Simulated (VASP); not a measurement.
# PbS: relaxation of shape and atoms at fixed volume with PBE+D3(BJ)

PbS:

```
Pb S
1.0
     3.85396    0.00000    0.00000
    -1.92698    3.33763    0.00000
     0.00000    0.00000    3.71225
Pb S
1 1
Direct
  0.00000 0.00000 0.00000
  0.66667 0.33333 0.50000
```

- Program: VASP 6.6.1
- Task: relaxation of shape and atoms at fixed volume
- Functional: PBE
- Dispersion: D3(BJ)
- Potentials or basis: VASP PAW PBE potentials, release 64 (Pb_d, S)
- Cutoff: 600 eV
- k mesh: 12 × 12 × 12
- Occupations: gaussian, width 0.1 eV
- Spin: no spin polarisation
- Dipole correction: no
- Further INCAR settings: ALGO = Normal; EDIFF = 1e-07; IBRION = 2; EDIFFG = -0.01; NSW = 50; ISIF = 4

```json
{
 "Energy gained by relaxing": "0.7 meV/atom",
 "Ionic steps": "3",
 "Pressure after relaxing": "5.3 GPa",
 "Band gap on the k mesh": "zero (bands 10 and 11 overlap by 1.46 eV)",
 "Dispersion energy per atom": "-0.380 eV"
}
```

Step by step:
```csv
step,energy change (eV),largest force (eV/Å),pressure (GPa),volume (Å³)
1,0.0000,0.0000,5.54,47.75
2,-0.0011,0.0000,5.38,47.75
3,-0.0014,0.0000,5.27,47.75
```

Final structure:
```yaml
crystal:
  lattice:
    - [3.83729, 0.00000, 0.00000]
    - [-1.91864, 3.32319, 0.00000]
    - [0.00000, 0.00000, 3.74458]
  atoms:
    - { symbol: Pb, position: [0.00000, 0.00000, 0.00000] }
    - { symbol: S, position: [0.66667, 0.33333, 0.50000] }
```

Levels at points of the mesh, in eV from the Fermi level:
| k point | band 6 | band 7 | band 8 | band 9 | band 10 | band 11 | band 12 | band 13 | band 14 |
| --- | --- | --- | --- | --- | --- | --- | --- | --- | --- |
| (0.00, 0.00, 0.00) | -14.01 | -6.01 | -2.92 | -1.67 | -1.67 | 4.08 | 4.08 | 5.01 | 7.39 |
| (0.50, 0.00, 0.00) | -12.51 | -8.70 | -2.91 | -1.80 | -1.59 | 1.91 | 3.86 | 5.23 | 6.07 |
| (0.00, 0.00, 0.50) | -12.69 | -9.72 | -1.12 | -1.12 | 0.67 | 1.58 | 4.65 | 4.65 | 8.52 |
| (0.50, 0.00, 0.50) | -11.68 | -7.47 | -4.72 | -4.65 | -1.53 | 2.33 | 3.04 | 3.13 | 9.24 |

Run time: 2.2 min on 1 thread of Intel(R) Xeon(R) Platinum 8259CL CPU @ 2.50GHz (Skylake/Cascade Lake), with other jobs on the host, peak memory 0.27 GiB.

Caveat: spin-orbit coupling is left out, which moves the levels of the heavy elements.
